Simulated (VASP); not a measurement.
Here is a VASP 6.6.1 calculation.

Contents of INCAR:

```
SYSTEM = Ir
PREC = Accurate
ENCUT = 500
EDIFF = 1E-6
ISMEAR = 1
SIGMA = 0.2
LREAL = .False.
LASPH = .True.
NELM = 120
ALGO = Normal
ISIF = 2
LWAVE = .False.
LCHARG = .False.
GGA = PS
IVDW = 13
ISYM = 0
NBANDS = 16
GGA_COMPAT = .False.
```

File KPOINTS:

```
Automatic mesh
0
Gamma
  7 7 4
  0.5 0.5 0.5
```

File POSCAR:

```
Ir
1.0
    2.7513780000      0.0000000000      0.0000000000
   -1.3756890000      2.3827630000      0.0000000000
    0.0000000000      0.0000000000      4.4622900000
Ir
2
Direct
    0.6666666667      0.3333333333      0.7500000000
    0.3333333333      0.6666666667      0.2500000000
```

Potentials or basis: VASP PAW PBE potentials, release 64 (Ir).

Launch:

```console
$ cat potpaw_PBE.64/Ir/POTCAR > POTCAR
$ mpirun -np 1 vasp_std > vasp.out
```

Question: Predict the dispersion energy per atom.

Answer: -0.523 eV.

Question: What does it give for the band gap on the k mesh?

Answer: Zero (bands 9 and 10 overlap by 2.90 eV).

Question: Predict the pressure.

Answer: -16.2 GPa.

Stress tensor (GPa, compression positive):
```
-15.10   0.00   0.00
  0.00 -15.10   0.00
  0.00   0.00 -18.28
```

Caveat: the k points lie up to 0.38 Å⁻¹ apart, too coarse for converged energies and pressures of a metal; the PAW data sets were made with another functional, which shifts forces and pressure a little; spin-orbit coupling is left out, which moves the levels of the heavy elements.

Cost: the PBEsol+D4 single point behind this (2 atoms in its input) needed 1.8 min of wall time on one MPI rank of Intel Xeon 8481C. The host was shared with other jobs.
